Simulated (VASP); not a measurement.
# BN (F-43m) in VASP: single point with r2SCAN50

Aim: the single point of BN with r2SCAN50.

Everything below comes from runs of VASP 6.6.1. Logs are shortened: lines on timing, memory, paths and dates and some standing lists are left out, and cuts for length are marked.

## 1. The cell of the first run

The structure is cubic, space group F-43m (No. 216). Conventional cell: a = 3.615 Å, b = 3.615 Å, c = 3.615 Å, α = 90.00°, β = 90.00°, γ = 90.00°. Within 2.1 Å of B (site symmetry -43m) lie 4 N at 1.57 Å. N (site symmetry -43m) has 4 B at 1.57 Å within 2.1 Å.

## 2. Single point, r2SCAN50

File POSCAR:

```
BN
1.0
    0.0000000000      1.8074995743      1.8074995743
    1.8074995743      0.0000000000      1.8074995743
    1.8074995743      1.8074995743      0.0000000000
B N
1 1
Direct
    0.0000000000      0.0000000000      0.0000000000
    0.7500000000      0.7500000000      0.7500000000
```

File INCAR.step1:

```
SYSTEM = BN
PREC     = Accurate       ! precision mode
ENCUT    = 580            ! plane-wave cutoff, eV
EDIFF    = 1E-5           ! SCF threshold, eV
ISMEAR   = 0              ! smearing method
SIGMA    = 0.05           ! smearing width, eV
LREAL    = .FALSE.        ! projectors in reciprocal space
LASPH    = .TRUE.         ! aspherical terms in the spheres
NELM     = 120            ! most SCF steps
ALGO     = Normal         ! electronic algorithm
ISIF     = 2              ! what is computed and relaxed
LWAVE    = .TRUE.         ! write WAVECAR
NBANDS   = 11             ! bands
GGA      = PE             ! functional
GGA_COMPAT= .FALSE.
```

File INCAR.step2:

```
SYSTEM = BN
PREC     = Accurate       ! precision mode
ENCUT    = 580            ! plane-wave cutoff, eV
EDIFF    = 1E-6           ! SCF threshold, eV
ISMEAR   = 0              ! smearing method
SIGMA    = 0.05           ! smearing width, eV
LREAL    = .FALSE.        ! projectors in reciprocal space
LASPH    = .TRUE.         ! aspherical terms in the spheres
NELM     = 120            ! most SCF steps
ALGO     = Normal         ! electronic algorithm
ISIF     = 2              ! what is computed and relaxed
LWAVE    = .FALSE.        ! write WAVECAR
LCHARG   = .TRUE.         ! write CHGCAR
METAGGA  = R2SCAN         ! meta-GGA
LHFCALC  = .TRUE.         ! exact exchange
AEXX     = 0.5            ! exact-exchange fraction
LMIXTAU  = .TRUE.       
PRECFOCK = Normal       
LELF     = .TRUE.         ! ELF
LVHAR    = .TRUE.       
NBANDS   = 11             ! bands
ISTART   = 1            
GGA_COMPAT= .FALSE.
```

File KPOINTS:

```
Automatic mesh
0
G
  6 6 6
  0 0 0
```

Potentials or basis: VASP PAW PBE potentials, release 64 (B, N).

The run is started by

```bash
> cat potpaw_PBE.64/B/POTCAR potpaw_PBE.64/N/POTCAR > POTCAR
> cp INCAR.step1 INCAR
> mpirun -np 1 vasp_std > vasp.out
> cp INCAR.step2 INCAR
> mpirun -np 1 vasp_std > vasp.out
```

OUTCAR:

```text
SYSTEM = BN
   PREC = Accurate
   ENCUT = 580
   EDIFF = 1E-6
   ISMEAR = 0
   LREAL = .FALSE.
   LASPH = .TRUE.
   NELM = 120
   ISIF = 2
   METAGGA = R2SCAN
   LHFCALC = .TRUE.
   AEXX = 0.5
   PRECFOCK = Normal
   ISTART = 1

 ion  position               nearest neighbor table
   1  0.000  0.000  0.000-   2 1.57   2 1.57   2 1.57   2 1.57
   2  0.750  0.750  0.750-   1 1.57   1 1.57   1 1.57   1 1.57

  LATTYP: Found a face centered cubic cell.
 ALAT       =     3.6149991486

  Lattice vectors:

 A1 = (   0.0000000000,   1.8074995743,   1.8074995743)
 A2 = (   1.8074995743,   0.0000000000,   1.8074995743)
 A3 = (   1.8074995743,   1.8074995743,   0.0000000000)

Analysis of symmetry for initial positions (statically):
=====================================================================
 Subroutine PRICEL returns:
 Original cell was already a primitive cell.

 Routine SETGRP: Setting up the symmetry group for a
 face centered cubic supercell.

 Subroutine GETGRP returns: Found 24 space group operations
 (whereof 24 operations were pure point group operations)
 out of a pool of 48 trial point group operations.

The static configuration has the point symmetry T_d .

Analysis of symmetry for dynamics (positions and initial velocities):
=====================================================================
 Subroutine PRICEL returns:
 Original cell was already a primitive cell.

 Routine SETGRP: Setting up the symmetry group for a
 face centered cubic supercell.

 Subroutine GETGRP returns: Found 24 space group operations
 (whereof 24 operations were pure point group operations)
 out of a pool of 48 trial point group operations.

The dynamic configuration has the point symmetry T_d .

 Subroutine INISYM returns: Found 24 space group operations
 (whereof 24 operations are pure point group operations),
 and found     1 'primitive' translations

----------------------------------------------------------------------------------------

                                     Primitive cell

  volume of cell :      11.8104

  direct lattice vectors                    reciprocal lattice vectors
     0.000000000  1.807499574  1.807499574    -0.276625238  0.276625238  0.276625238
     1.807499574  0.000000000  1.807499574     0.276625238 -0.276625238  0.276625238
     1.807499574  1.807499574  0.000000000     0.276625238  0.276625238 -0.276625238
[... 89 lines left out ...]
   EFERMI =   0.00;   METHOD = LEGACY
   ISMEAR =     0;   SIGMA  =   0.05  broadening in eV -4-tet -1-fermi 0-gaus
   EFERMI_NEDOS =   21; number of points for ismear=-14 and -15
   IALGO  =     38    algorithm
   IMIX   =      1    mixing-type and parameters
     AMIX     =   0.40;   BMIX     =  1.00
     AMIX_MAG =   1.60;   BMIX_MAG =  1.00
  volume/ion in A,a.u.               =       5.91        39.85
  Fermi-wavevector in a.u.,A,eV,Ry     =   1.437750  2.716953 28.124933  2.067124
  Thomas-Fermi vector in A             =   2.556793
   LORBIT       =      0    0 simple, 1 ext, 2 COOP (PROOUT), +10 PAW based schemes
   METAGGA = R2SCAN    functional components
   LHFCALC =     T    Hartree Fock is set to
   PRECFOCK=normal    Normal, Fast or Accurate (Low or Medium for compatibility)
   ENCUT4O =  -1.0   cutoff for four orbital integrals eV
   NKREDX  =     1    reduce k-point grid by
   NKREDY  =     1    reduce k-point grid by
   NKREDZ  =     1    reduce k-point grid by
   AEXX    =    0.5000 exact exchange contribution
   HFSCREEN=    0.0000 screening length (either q_TF or 0.3 A-1)
   HFSCREENC=   0.0000 screening length for correlation (either q_TF or 0.3 A-1)
   ENCUTFOCK=  -1.0 apply spherical cutoff to Coloumb kernel
   IVDW    =     0    specifies the selected vdW correction
   LEPSILON=     F    determine dielectric tensor
   LRPA    =     F    only Hartree local field effects (RPA)
 non-spin polarized calculation
 Gauss-broadening in eV      SIGMA  =   0.05
  energy-cutoff  :      580.00
  volume of cell :       11.81
 maximum number of plane-waves:       388
  NGX = 16; NGY = 16; NGZ = 16

 number of electron       7.9999999 magnetization

 Free energy of the ion-electron system (eV)
  ---------------------------------------------------
  ext. energy  EPLUGINS =         0.00000000
  ---------------------------------------------------
  free energy    TOTEN  =       -25.90775549 eV

  energy without entropy =      -25.90775549  energy(sigma->0) =      -25.90775549

 E-fermi :   5.2382     XC(G=0):  -7.5062

 val. band max:        4.8613244460   @ k =   0.0000   0.0000   0.0000
 cond. band min:      13.6894849748   @ k =   0.5000   0.5000   0.0000
 fundamental gap:      8.8281605289
 Fermi energy:         5.2381915570

 k-point     1 :       0.0000    0.0000    0.0000
  band No.  band energies     occupation
      1     -19.4263      2.00000
      2       4.8613      2.00000
      3       4.8613      2.00000
      4       4.8613      2.00000
      5      18.9074      0.00000
      6      18.9074      0.00000
      7      18.9074      0.00000
      8      20.5200      0.00000
      9      35.6088      0.00000
     10      38.4927      0.00000
     11      38.4927      0.00000
[... 197 lines left out ...]
 k-point    16 :      -0.3333    0.5000    0.1667
  band No.  band energies     occupation
      1     -12.7111      2.00000
      2      -5.0256      2.00000
      3      -2.4732      2.00000
      4      -2.2678      2.00000
      5      17.4398      0.00000
      6      22.1079      0.00000
      7      26.2071      0.00000
      8      28.1323      0.00000
      9      31.2035      0.00000
     10      37.6347      0.00000
     11      41.4202      0.00000

------------------------ aborting loop because EDIFF is reached ----------------------------------------

  FORCE on cell =-STRESS in cart. coord.  units (eV):
  Direction    XX          YY          ZZ          XY          YZ          ZX
  --------------------------------------------------------------------------------------
  -------------------------------------------------------------------------------------
  Total       -1.0069907     -1.0069907     -1.0069907     -0.0000000     -0.0000000      0.0000000
  in kB     -136.6065226   -136.6065226   -136.6065226     -0.0000000     -0.0000000      0.0000000
  external PRESSURE =    -136.6065226 kB  Pullay stress =       0.0000000 kB

 VOLUME and BASIS-vectors are now :
 -----------------------------------------------------------------------------
  energy-cutoff  :      580.00
  volume of cell :       11.81
      direct lattice vectors                 reciprocal lattice vectors
     0.000000000  1.807499574  1.807499574    -0.276625238  0.276625238  0.276625238
     1.807499574  0.000000000  1.807499574     0.276625238 -0.276625238  0.276625238
     1.807499574  1.807499574  0.000000000     0.276625238  0.276625238 -0.276625238

 POSITION                                       TOTAL-FORCE (eV/Angst)
 -----------------------------------------------------------------------------------
      0.00000      0.00000      0.00000         0.000000      0.000000      0.000000
      2.71125      2.71125      2.71125        -0.000000     -0.000000     -0.000000
 -----------------------------------------------------------------------------------
    total drift:                                0.000000      0.000001      0.000000

  FREE ENERGIE OF THE ION-ELECTRON SYSTEM (eV)
  ---------------------------------------------------
  free  energy   TOTEN  =       -25.9077554913 eV

  energy  without entropy=      -25.9077554913  energy(sigma->0) =      -25.90775549
```

Wall time 3.3 min (1 thread of Intel Xeon (Emerald Rapids), shared host); peak memory 0.13 GiB.

What came out:

```
Free energy            : -25.9078 eV
Pressure               : -13.7 GPa
Band gap on the k mesh : 8.83 eV (least direct gap 14.05 eV)
```

Levels at points of the mesh, in eV from the valence-band top:
```
           k point  band 1  band 2  band 3  band 4  band 5  band 6  band 7  band 8  band 9
(0.00, 0.00, 0.00)  -24.29    0.00    0.00    0.00   14.05   14.05   14.05   15.66   30.75
(0.50, 0.00, 0.00)  -19.43  -12.71   -2.29   -2.29   15.28   16.08   16.08   21.36   29.69
(0.50, 0.50, 0.00)  -17.81  -10.76   -5.79   -5.79    8.83   13.99   24.90   24.90   27.65
```

Caveat: the k points lie up to 0.50 Å⁻¹ apart; the PAW data sets were made with another functional, which shifts forces and pressure a little. A k mesh can miss the band edges.
